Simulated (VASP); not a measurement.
# Al2O3 (R3m) in VASP: a series of runs, part 2 of 2

VASP 6.6.1. Earlier steps stand in the parts before.

**5. Single point, PBE**

INCAR reads:

```
SYSTEM = Al2O3
  ALGO = Normal
  EDIFF = 1E-6
  ENCUT = 600
  GGA = PE
  GGA_COMPAT = .FALSE.
  ISIF = 2
  ISMEAR = 0
  ISYM = 0
  LASPH = .TRUE.
  LCHARG = .FALSE.
  LREAL = .FALSE.
  LWAVE = .FALSE.
  NBANDS = 20
  NELM = 120
  PREC = Accurate
  SIGMA = 0.1
```

KPOINTS reads:

```
k-points
0
G
  3 3 2
  0 0 0
```

POSCAR reads:

```
Al2O3
1.0
    1.5008432480      0.8665122532      5.7667137800
   -1.5008432480      0.8665122532      5.7667137800
    0.0000000000     -1.7330245065      5.7667137800
Al O
2 3
Direct
    0.8070612800      0.8070612800      0.8070612800
    0.3067396100      0.3067396100      0.3067396100
    0.9718274100      0.9718274100      0.9718274100
    0.4178758700      0.4178758700      0.4178758700
    0.1934948100      0.1934948100      0.1934948100
```

Potentials or basis: VASP PAW PBE potentials, release 64 (Al, O).

Command:

```
$ cat potpaw_PBE.64/Al/POTCAR potpaw_PBE.64/O/POTCAR > POTCAR
$ mpirun -np 1 vasp_std > vasp.out
```

OUTCAR:

```text
SYSTEM = Al2O3
   EDIFF = 1E-6
   ENCUT = 600
   GGA = PE
   ISIF = 2
   ISMEAR = 0
   ISYM = 0
   LASPH = .TRUE.
   LREAL = .FALSE.
   NELM = 120
   PREC = Accurate

 ion  position               nearest neighbor table
   1  0.807  0.807  0.807-   5 1.96   5 1.96   5 1.96   4 1.98   4 1.98   4 1.98   2 3.36   2 3.36
                             2 3.36
   2  0.307  0.307  0.307-   3 1.73   3 1.73   3 1.73   4 1.92   5 1.96   1 3.36   1 3.36   1 3.36

   3  0.972  0.972  0.972-   2 1.73   2 1.73   2 1.73
   4  0.418  0.418  0.418-   2 1.92   1 1.98   1 1.98   1 1.98
   5  0.193  0.193  0.193-   2 1.96   1 1.96   1 1.96   1 1.96

IMPORTANT INFORMATION: All symmetrisations will be switched off!
NOSYMM: (Re-)initialisation of all symmetry stuff for point group C_1.

----------------------------------------------------------------------------------------

                                     Primitive cell

  volume of cell :      44.9976

  direct lattice vectors                    reciprocal lattice vectors
[... 149 lines left out ...]

 val. band max:        6.3426735005   @ k =   0.0000   0.0000   0.0000
 cond. band min:      10.6386112677   @ k =   0.0000   0.0000   0.0000
 fundamental gap:      4.2959377671
 Fermi energy:         6.8802584990

 k-point     1 :       0.0000    0.0000    0.0000
  band No.  band energies     occupation
      1     -13.5176      2.00000
      2     -11.7483      2.00000
      3     -10.5921      2.00000
      4       1.3123      2.00000
      5       1.8747      2.00000
      6       2.4437      2.00000
[... 219 lines left out ...]
     19      20.4030      0.00000
     20      20.8265      0.00000

------------------------ aborting loop because EDIFF is reached ----------------------------------------

  FORCE on cell =-STRESS in cart. coord.  units (eV):
  Direction    XX          YY          ZZ          XY          YZ          ZX
  --------------------------------------------------------------------------------------
  -------------------------------------------------------------------------------------
  Total        2.3233505      2.0445803      1.7547349      0.0000013     -0.0324633     -0.0000042
  in kB       82.7247788     72.7989420     62.4787608      0.0000465     -1.1558808     -0.0001486
  external PRESSURE =      72.6674939 kB  Pullay stress =       0.0000000 kB

 VOLUME and BASIS-vectors are now :
 -----------------------------------------------------------------------------
  energy-cutoff  :      600.00
  volume of cell :       45.00
      direct lattice vectors                 reciprocal lattice vectors
     1.500843248  0.866512253  5.766713780     0.333146050  0.192341962  0.057802996
    -1.500843248  0.866512253  5.766713780    -0.333146050  0.192341962  0.057802996
     0.000000000 -1.733024507  5.766713780     0.000000000 -0.384683923  0.057802996

 POSITION                                       TOTAL-FORCE (eV/Angst)
 -----------------------------------------------------------------------------------
      0.00000     -0.00000     13.96227         0.000004     -0.007477     -0.020551
      0.00000     -0.00000      5.30664         0.000003      0.011339     -0.001791
      0.00000     -0.00000     16.81275         0.000005     -0.027736     -0.016063
      0.00000     -0.00000      7.22931        -0.000003      0.024053     -0.026361
      0.00000     -0.00000      3.34749        -0.000008     -0.000179      0.064766
 -----------------------------------------------------------------------------------
    total drift:                               -0.000015      0.000012     -0.000105

  FREE ENERGIE OF THE ION-ELECTRON SYSTEM (eV)
  ---------------------------------------------------
  free  energy   TOTEN  =       -36.8854532401 eV

  energy  without entropy=      -36.8854532401  energy(sigma->0) =      -36.88545324
```

Run time: 63 s. Hardware: 1 thread of Intel Xeon Platinum 8375C at 2.90GHz (Ice Lake), shared host; peak memory 0.28 GiB.

What came out:

* Free energy: -36.8855 eV
* Pressure: 7.3 GPa
* Largest force: 0.065 eV/Å
* Band gap on the k mesh: 4.30 eV

Forces on the atoms (eV/Å):
```
Al   0.000 -0.007 -0.021
Al   0.000  0.011 -0.002
O    0.000 -0.028 -0.016
O    0.000  0.024 -0.026
O    0.000  0.000  0.065
```

Caveat: the k points lie up to 0.81 Å⁻¹ apart.

**6. Single point, LDA, collinear spin, zero start**

INCAR reads:

```
PREC = Accurate
ENCUT = 600
EDIFF = 1E-6
ISMEAR = 0
SIGMA = 0.1
LREAL = False
LASPH = True
NELM = 200
ALGO = Normal
ISIF = 2
LWAVE = False
LCHARG = False
ISPIN = 2
MAGMOM = 0 0 0 0 0
LORBIT = 11
NBANDS = 24
GGA_COMPAT = False
```

KPOINTS reads:

```
regular mesh
0
Gamma
  3 3 3
```

POSCAR is that of step 5.

Potentials or basis: VASP PAW LDA potentials, release 64 (Al, O).

Command:

```
$ cat potpaw_LDA.64/Al/POTCAR potpaw_LDA.64/O/POTCAR > POTCAR
$ mpirun -np 1 vasp_std > vasp.out
```

OUTCAR:

```text
PREC = Accurate
   ENCUT = 600
   EDIFF = 1E-6
   ISMEAR = 0
   LREAL = False
   LASPH = True
   NELM = 200
   ISIF = 2
   ISPIN = 2
   LORBIT = 11

 ion  position               nearest neighbor table
   1  0.807  0.807  0.807-   5 1.96   5 1.96   5 1.96   4 1.98   4 1.98   4 1.98   2 3.36   2 3.36
                             2 3.36
   2  0.307  0.307  0.307-   3 1.73   3 1.73   3 1.73   4 1.92   5 1.96   1 3.36   1 3.36   1 3.36

   3  0.972  0.972  0.972-   2 1.73   2 1.73   2 1.73
   4  0.418  0.418  0.418-   2 1.92   1 1.98   1 1.98   1 1.98
   5  0.193  0.193  0.193-   2 1.96   1 1.96   1 1.96   1 1.96
[... 541 lines left out ...]
     0.000000000 -1.733024507  5.766713780     0.000000000 -0.384683923  0.057802996

 POSITION                                       TOTAL-FORCE (eV/Angst)
 -----------------------------------------------------------------------------------
      0.00000     -0.00000     13.96227         0.000000      0.000000     -0.015855
      0.00000     -0.00000      5.30664         0.000000     -0.000000      0.002850
      0.00000     -0.00000     16.81275         0.000000      0.000000     -0.006747
      0.00000     -0.00000      7.22931         0.000000     -0.000000      0.054796
      0.00000     -0.00000      3.34749         0.000000      0.000000     -0.035043
 -----------------------------------------------------------------------------------
    total drift:                                0.000000     -0.000000     -0.000310

  FREE ENERGIE OF THE ION-ELECTRON SYSTEM (eV)
  ---------------------------------------------------
  free  energy   TOTEN  =       -40.8979510182 eV

  energy  without entropy=      -40.8979510182  energy(sigma->0) =      -40.89795102

 total charge

# of ion       s       p       d       tot
------------------------------------------
    1        0.302   0.363   0.000   0.665
    2        0.347   0.477   0.000   0.824
    3        1.541   3.713   0.000   5.255
    4        1.532   3.570   0.000   5.103
    5        1.532   3.581   0.000   5.113
--------------------------------------------------
tot          5.255  11.705   0.000  16.959

 magnetization (x)

# of ion       s       p       d       tot
------------------------------------------
    1        0.000   0.000   0.000   0.000
    2        0.000  -0.000   0.000   0.000
    3       -0.000  -0.000   0.000  -0.000
    4        0.000  -0.000   0.000   0.000
    5       -0.000  -0.000   0.000  -0.000
--------------------------------------------------
tot          0.000  -0.000   0.000  -0.000
```

stdout:

```text
POSCAR found type information on POSCAR AlO
 POSCAR found :  2 types and       5 ions
 scaLAPACK will be used
 LDA part: xc-table for (Slater(with rela. corr.)+CA(PZ))
 , standard interpolation
 POSCAR, INCAR and KPOINTS ok, starting setup
 FFT: planning ... GRIDC
 FFT: planning ... GRID_SOFT
 FFT: planning ... GRID
 WAVECAR not read
 entering main loop
```

It took 56 s on 1 thread of Intel Xeon Platinum 8375C at 2.90GHz (Ice Lake), shared host; peak memory 0.24 GiB.

Results:

- Free energy: -40.8980 eV
- Pressure: -3.2 GPa
- Largest force: 0.055 eV/Å
- Band gap on the k mesh: 4.21 eV
- Net moment: 0.00 μB per cell
- Valence electrons inside the program's atomic spheres: Al 0.67, 0.82; O 5.25, 5.10, 5.11

Forces in eV/Å, atoms in the order of the input:
```
Al   0.000  0.000 -0.016
Al   0.000  0.000  0.003
O    0.000  0.000 -0.007
O    0.000  0.000  0.055
O    0.000  0.000 -0.035
```

Stress tensor (GPa, compression positive):
```
-2.18  0.00  0.00
 0.00 -2.18  0.00
 0.00  0.00 -5.34
```

Levels at points of the mesh, in eV from the valence-band top:
Spin up:
| k point | band 10 | band 11 | band 12 | band 13 | band 14 | band 15 |
| --- | --- | --- | --- | --- | --- | --- |
| (0.00, 0.00, 0.00) | -1.03 | -1.03 | 0.00 | 4.21 | 7.49 | 7.67 |
Spin down:
```
           k point  band 8  band 9  band 10  band 11  band 12  band 13  band 14  band 15  band 16  band 17
(0.00, 0.00, 0.00)   -1.93   -1.93    -1.03    -1.03     0.00     4.21     7.49     7.67    12.20    12.20
```

Caveat: the k points lie up to 0.81 Å⁻¹ apart.

**7. The runs side by side**

```csv
level,potentials or basis,spin,cell,k mesh,gap on the mesh (eV),pressure (GPa),largest force (eV/Å)
revPBE,"VASP PAW PBE potentials, release 64 (Al, O)",off,"a = 6.021 Å, angles 28.9°, 5 atoms, atomic positions A",3 × 3 × 3,4.14,12.5,4.14
PBE,"VASP PAW PBE potentials, release 64 (Al, O)",off,"a = 6.216 Å, angles 28.9°, 5 atoms, atomic positions B",3 × 3 × 3,3.47,-11.9,0.17
PBE,"VASP PAW PBE potentials, release 64 (Al, O)",off,"a = 6.021 Å, angles 28.9°, 5 atoms, atomic positions B","2 × 3 × 2, shifted",6.95,6.8,0.20
PBE,"VASP PAW PBE potentials, release 64 (Al, O)",off,"a = 6.021 Å, angles 28.9°, 5 atoms, atomic positions B",3 × 3 × 2,4.30,7.3,0.06
LDA,"VASP PAW LDA potentials, release 64 (Al, O)","collinear, zero start","a = 6.021 Å, angles 28.9°, 5 atoms, atomic positions B",3 × 3 × 3,4.21,-3.2,0.05
```

Alike in all rows: task single point; cutoff (eV) 600; smearing gaussian 0.1 eV.

Caveats: all runs use coarse meshes; the PAW data sets were made with another functional, which shifts forces and pressure a little (at least some runs); a shifted mesh leaves out Γ, where band edges can lie (at least some runs).

Total energies depend on the potentials used, so only differences within one code and one set of settings carry meaning.
